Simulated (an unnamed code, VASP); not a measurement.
**One calculation of Al5Ga3N8, two programs**

```xyz
16
Lattice="-0.0012 -0.0007 -5.0679 3.1357 5.4338 0.0015 3.1380 -5.4351 0.0000" Properties=species:S:1:pos:R:3 pbc="T T T"
Ga    1.5576   -0.9029    0.0067
Ga    3.1348   -3.6347    0.0067
Ga    3.1445   -1.8079   -2.5282
Al    3.1395    1.8126    0.0008
Al    4.7170   -0.9001    0.0025
Al    1.5780    0.9111   -2.5342
Al    4.6940    0.9013   -2.5345
Al    3.1275    3.6145   -2.5345
N     1.5341   -0.8888   -3.1084
N     3.1353   -3.6621   -3.1084
N     3.1378    1.8116   -3.1550
N     4.7414   -0.8860   -3.1647
N     3.1681   -1.7943   -0.5806
N     1.6027    0.9253   -0.6376
N     4.6691    0.8862   -0.6279
N     3.1020    3.6004   -0.6279
```

Alike in both runs: functional PBEsol; k mesh 4 × 6 × 6; occupations gaussian, width 0.1 eV; no spin polarisation.

The unnamed code relaxed the structure, and its values are those at the end. VASP's run is a single point on that final structure, the one shown.

|  | VASP | unnamed code |
| --- | --- | --- |
| version | VASP 6.6.1 | unnamed code |
| potentials or method | VASP PAW PBE potentials, release 64 (Ga_d, Al, N) | scalar-relativistic, plane waves, PAW |
| plane-wave cutoff (eV) | 520 | 420 |
| valence electrons in the cell | 94 | 94 |

```tsv
	VASP	unnamed code	unnamed code less VASP
gap on the k mesh at the Fermi level (eV)	3.21	3.19	-0.017
least direct gap on the mesh (eV)	3.21	3.19	-0.017
pressure (GPa)	0.0	0.1	+0.10
rms of the force components (eV/Å)	0.008	0.005	-0.0024
```

VASP's potentials were made for PBE, not for PBEsol.

How long it took:

|  | unnamed code | VASP |
| --- | --- | --- |
| wall time | 98 s | not given |
| run on | 4 threads | 1 core |
| processor | Intel Xeon at 2.7 GHz | Intel Xeon Platinum 8259CL (Skylake/Cascade Lake) |
| launch command | `dft run input.yaml --threads 4 --pin off --max-ram 10240MiB --backend cpu --events-out ev --progress --plain --runs-dir out` | `mpirun -np 1 vasp_std > vasp.out` |

Each run was timed once on a shared host, so it is rough. The unnamed code's time covers its whole relaxation, of 5 steps. The unnamed code was a development build.
